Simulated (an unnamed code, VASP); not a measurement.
Zn in VASP and in the unnamed code

```
CELL_PARAMETERS angstrom
-0.70119 1.65062 1.65062
1.65062 -0.70119 1.65062
1.65062 1.65062 -0.70119
ATOMIC_POSITIONS crystal
Zn 0.00000 0.00000 0.00000
```

Alike in both runs: task single point; functional LDA; k mesh 22 × 22 × 22; occupations gaussian, width 0.15 eV; no spin polarisation.

|  | VASP | unnamed code |
| --- | --- | --- |
| version | VASP 6.6.1 | unnamed code |
| potentials or method | VASP PAW LDA potentials, release 64 (Zn) | scalar-relativistic, plane waves, PAW |
| plane-wave cutoff (eV) | 520 | 520 |
| valence electrons in the cell | 12 | 12 |

```tsv
	VASP	unnamed code	unnamed code less VASP
gap on the k mesh at the Fermi level (eV)	none	none	-
pressure (GPa)	10.4	9.7	-0.68
traceless stress, the component that is largest in VASP (GPa)	1.79	1.75	-0.046
```

LDA's correlation is that of Perdew and Zunger in VASP and of Perdew and Wang (1992) in the unnamed code. A gap of «none» marks a metal or a gap that the smearing closes.

Run times:

- unnamed code: 20 s of wall time on 1 thread of an Arm Neoverse N1, started by `dft run input.yaml --threads 1 --pin off --max-ram 2048MiB --backend cpu --events-out ev --progress --plain --runs-dir out`.

Each time is that of a single run on a shared host, so it is rough. A run may also have computed things that aren't shown. The unnamed code was a development build.
